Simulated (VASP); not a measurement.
A run of VASP 6.6.1 is set up as follows.

File INCAR:

```
PREC = Accurate ; ENCUT = 500
EDIFF = 1E-6 ; ISMEAR = -1
SIGMA = 0.08 ; LREAL = F
LASPH = T ; NELM = 120
ALGO = Normal ; ISIF = 2
LWAVE = F ; LCHARG = T
GGA = CA ; LELF = T
LVHAR = T ; NBANDS = 16
GGA_COMPAT = F
```

KPOINTS

```
regular mesh
0
Gamma
  9 9 9
```

File POSCAR:

```
K
1.0
    0.0000000000      4.4413351492      4.4413351492
    4.4413351492      0.0000000000      4.4413351492
    4.4413351492      4.4413351492      0.0000000000
K
2
Direct
   -0.1250000000     -0.1250000000     -0.1250000000
    0.1250000000      0.1250000000      0.1250000000
```

Potentials or basis: VASP PAW LDA potentials, release 64 (K_sv).

Run with:

```console
$ cat potpaw_LDA.64/K_sv/POTCAR > POTCAR
$ mpirun -np 1 vasp_std > vasp.out
```

Q: What does it give for the pressure?

A: 0.2 GPa.

Q: Predict the band gap on the k mesh.

A: Zero (bands 9 and 10 overlap by 0.24 eV).

Time and hardware: the LDA single point behind this (2 atoms in its input) needed 91 s of wall time on one MPI rank of Intel Xeon 8481C. The host was shared with other jobs, which can slow a run.
